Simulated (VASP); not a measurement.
# InSe in VASP: single point with PBEsol+D4

Aim: the single point of InSe with PBEsol+D4.

All numbers are computed with VASP 6.6.1; they aren't measurements. Logs are shortened: lines on timing, memory, paths and dates and some standing lists are left out, and cuts for length are marked.

### 1 The cell of the first run

The cell holds a slab with vacuum, 4 atoms: a = 3.990 Å, b = 3.990 Å, c = 25.210 Å, α = 90.00°, β = 90.00°, γ = 120.00°.

### 2 Single point, PBEsol+D4

INCAR reads:

```
PREC = Accurate
ENCUT = 400
EDIFF = 1E-6
ISMEAR = 0
SIGMA = 0.04
LREAL = False
LASPH = True
NELM = 120
ALGO = Normal
ISIF = 2
LWAVE = False
LCHARG = False
LDIPOL = True
IDIPOL = 3
DIPOL = 0.5 0.5 0.409
GGA = PS
IVDW = 13
NBANDS = 27
GGA_COMPAT = False
NELMDL = -8
```

KPOINTS reads:

```
regular mesh
0
Gamma
  12 12 1
```

POSCAR reads:

```
InSe
1.0
    3.9900056267      0.0000000000      0.0000000000
   -1.9950028134      3.4554462340      0.0000000000
    0.0000000000      0.0000000000     25.2100000000
Se In
2 2
Direct
    0.6666666667      0.3333333333      0.3035850292
    0.6666666667      0.3333333333      0.5152606388
    0.3333333333      0.6666666667      0.3543255087
    0.3333333333      0.6666666667      0.4639942652
```

Potentials or basis: VASP PAW PBE potentials, release 64 (Se, In_d).

Command:

```sh
> cat potpaw_PBE.64/Se/POTCAR potpaw_PBE.64/In_d/POTCAR > POTCAR
> mpirun -np 1 vasp_std > vasp.out
```

OUTCAR:

```text
PREC = Accurate
   ENCUT = 400
   EDIFF = 1E-6
   ISMEAR = 0
   LREAL = False
   LASPH = True
   NELM = 120
   ISIF = 2
   GGA = PS
   IVDW = 13
   NELMDL = -8

 ion  position               nearest neighbor table
   1  0.667  0.333  0.304-   3 2.63   3 2.63   3 2.63
   2  0.667  0.333  0.515-   4 2.64   4 2.64   4 2.64
   3  0.333  0.667  0.354-   1 2.63   1 2.63   1 2.63   4 2.76
   4  0.333  0.667  0.464-   2 2.64   2 2.64   2 2.64   3 2.76

  LATTYP: Found a hexagonal cell.
 ALAT       =     3.9900056267
 C/A-ratio  =     6.3182868293

  Lattice vectors:

 A1 = (   3.9900056267,   0.0000000000,   0.0000000000)
 A2 = (  -1.9950028134,   3.4554462340,   0.0000000000)
 A3 = (   0.0000000000,   0.0000000000,  25.2100000000)

Analysis of symmetry for initial positions (statically):
=====================================================================
 Subroutine PRICEL returns:
 Original cell was already a primitive cell.

 Routine SETGRP: Setting up the symmetry group for a
 hexagonal supercell.

 Subroutine GETGRP returns: Found  6 space group operations
 (whereof  6 operations were pure point group operations)
 out of a pool of 24 trial point group operations.

The static configuration has the point symmetry C_3v.

Analysis of symmetry for dynamics (positions and initial velocities):
=====================================================================
 Subroutine PRICEL returns:
 Original cell was already a primitive cell.

 Routine SETGRP: Setting up the symmetry group for a
 hexagonal supercell.

 Subroutine GETGRP returns: Found  6 space group operations
 (whereof  6 operations were pure point group operations)
 out of a pool of 24 trial point group operations.

The dynamic configuration has the point symmetry C_3v.

 Subroutine INISYM returns: Found  6 space group operations
 (whereof  6 operations are pure point group operations),
 and found     1 'primitive' translations

----------------------------------------------------------------------------------------

                                     Primitive cell

  volume of cell :     347.5766

  direct lattice vectors                    reciprocal lattice vectors
     3.990005627  0.000000000  0.000000000     0.250626213  0.144699112  0.000000000
    -1.995002813  3.455446234  0.000000000     0.000000000  0.289398223  0.000000000
     0.000000000  0.000000000 25.210000000     0.000000000  0.000000000  0.039666799
[... 88 lines left out ...]
   ISIF   =      2    stress and relaxation
   ISYM   =      2    0-nonsym 1-usesym 2-fastsym
   POTIM  = 0.5000    time-step for ionic-motion
   TEBEG  =    0.0;   TEEND  =   0.0 temperature during run
   PSTRESS=    0.0 pullay stress
   NELECT =      38.0000    total number of electrons
   NUPDOWN=      -1.0000    fix difference up-down
   EMIN   =  10.00;   EMAX   =-10.00  energy-range for DOS
   EFERMI =   0.00;   METHOD = LEGACY
   ISMEAR =     0;   SIGMA  =   0.04  broadening in eV -4-tet -1-fermi 0-gaus
   EFERMI_NEDOS =   21; number of points for ismear=-14 and -15
   IALGO  =     38    algorithm
   IMIX   =      4    mixing-type and parameters
     AMIX     =   0.40;   BMIX     =  1.00
     AMIX_MAG =   1.60;   BMIX_MAG =  1.00
  volume/ion in A,a.u.               =      86.89       586.39
  Fermi-wavevector in a.u.,A,eV,Ry     =   0.782803  1.479283  8.337387  0.612781
  Thomas-Fermi vector in A             =   1.886601
   LORBIT       =      0    0 simple, 1 ext, 2 COOP (PROOUT), +10 PAW based schemes
   GGA     = PS    functional components
   LHFCALC =     F    Hartree Fock is set to
   AEXX    =    0.0000 exact exchange contribution
   IVDW    =    13    specifies the selected vdW correction
   LEPSILON=     F    determine dielectric tensor
   LRPA    =     F    only Hartree local field effects (RPA)
 non-spin polarized calculation
 Gauss-broadening in eV      SIGMA  =   0.04
  energy-cutoff  :      400.00
  volume of cell :      347.58
 maximum number of plane-waves:      6395
 NGX is ok and might be reduce to    28
   NGX = 13   NGY = 13   NGZ = 83

 dipolmoment           0.000000      0.000000     -0.000001 electrons x Angstroem

 number of electron      38.0000013 magnetization

 dipolmoment           0.000000      0.000000      0.002217 electrons x Angstroem

 Free energy of the ion-electron system (eV)
  ---------------------------------------------------
  ext. energy  EPLUGINS =         0.00000000
  ---------------------------------------------------
  free energy    TOTEN  =       -15.55690753 eV

  energy without entropy =      -15.55690753  energy(sigma->0) =      -15.55690753

 E-fermi :  -2.6853     XC(G=0):  -3.4238

 val. band max:       -2.9184946258   @ k =   0.0833   0.0833   0.0000
 cond. band min:      -1.2531182097   @ k =   0.0000   0.0000   0.0000
 fundamental gap:      1.6653764161
 Fermi energy:        -2.6853271375

 k-point     1 :       0.0000    0.0000    0.0000
  band No.  band energies     occupation
      1     -16.8926      2.00000
      2     -16.6899      2.00000
      3     -16.6899      2.00000
      4     -16.6009      2.00000
      5     -16.6009      2.00000
      6     -16.5817      2.00000
[... 559 lines left out ...]
     26       4.7675      0.00000
     27       5.1665      0.00000

------------------------ aborting loop because EDIFF is reached ----------------------------------------

 vacuum level on the upper side and lower side of the slab       (xc-potential included)        -0.167        -0.195

  DFT-D4 for vdW energy calculation

  Edisp (eV):   -0.53827

  FORCE on cell =-STRESS in cart. coord.  units (eV):
  Direction    XX          YY          ZZ          XY          YZ          ZX
  --------------------------------------------------------------------------------------
  -------------------------------------------------------------------------------------
  Total      -0.41381    -0.41381    -0.13976     0.00000    -0.00000    -0.00000
  in kB      -1.90750    -1.90750    -0.64425     0.00000    -0.00000    -0.00000
  external pressure =       -1.49 kB  Pullay stress =        0.00 kB

 VOLUME and BASIS-vectors are now :
 -----------------------------------------------------------------------------
  energy-cutoff  :      400.00
  volume of cell :      347.58
      direct lattice vectors                 reciprocal lattice vectors
     3.990005627  0.000000000  0.000000000     0.250626213  0.144699112  0.000000000
    -1.995002813  3.455446234  0.000000000     0.000000000  0.289398223  0.000000000
     0.000000000  0.000000000 25.210000000     0.000000000  0.000000000  0.039666799

 POSITION                                       TOTAL-FORCE (eV/Angst)
 -----------------------------------------------------------------------------------
      1.99500      1.15182      7.65338        -0.000000      0.000000     -0.029439
      1.99500      1.15182     12.98972        -0.000000      0.000000     -0.062142
     -0.00000      2.30363      8.93255        -0.000000     -0.000000      0.046886
     -0.00000      2.30363     11.69730         0.000000     -0.000000      0.044696
 -----------------------------------------------------------------------------------
    total drift:                                0.000001     -0.000001      0.000403

  FREE ENERGIE OF THE ION-ELECTRON SYSTEM (eV)
  ---------------------------------------------------
  free  energy   TOTEN  =       -16.0951760989 eV

  energy  without entropy=      -16.0951760989  energy(sigma->0) =      -16.09517610

 vacuum level on the upper side and lower side of the slab         2.934         2.905
```

stdout:

```text
POSCAR found type information on POSCAR SeIn
 POSCAR found :  2 types and       4 ions
 scaLAPACK will be used
 -----------------------------------------------------------------------------
|                                                                             |
|                                                                             |
|     You enforced a specific xc type in the INCAR file but a different       |
|     I HOPE YOU KNOW WHAT YOU ARE DOING!                                     |
|                                                                             |
 -----------------------------------------------------------------------------

 LDA part: xc-table for (Slater+PW92), standard interpolation
 POSCAR, INCAR and KPOINTS ok, starting setup
 FFT: planning ... GRIDC
 FFT: planning ... GRID_SOFT
 FFT: planning ... GRID
 WAVECAR not read
 entering main loop
```

It took 7 min on 1 thread of Intel Xeon 8481C, shared host; peak memory 0.4 GiB.

What came out:

```yaml
Free_energy: -16.0952 eV
Largest_force: 0.062 eV/Å
Band_gap_on_the_k_mesh: 1.67 eV (least direct gap 1.74 eV)
Dispersion_energy_per_atom: -0.135 eV
```

Forces in eV/Å, atoms in the order of the input:
```
Se   0.000  0.000 -0.029
Se   0.000  0.000 -0.062
In   0.000  0.000  0.047
In   0.000  0.000  0.045
```

Levels at points of the mesh, in eV from the valence-band top:
| k point | band 16 | band 17 | band 18 | band 19 | band 20 | band 21 | band 22 | band 23 |
| --- | --- | --- | --- | --- | --- | --- | --- | --- |
| (0.00, 0.00, 0.00) | -0.45 | -0.35 | -0.35 | -0.08 | 1.67 | 2.83 | 5.11 | 5.11 |
| (0.50, 0.00, 0.00) | -1.57 | -1.54 | -1.34 | -0.97 | 2.28 | 2.38 | 4.17 | 4.51 |

Caveat: the PAW data sets were made with another functional, which shifts forces and pressure a little; spin-orbit coupling is left out, which moves the levels of the heavy elements.
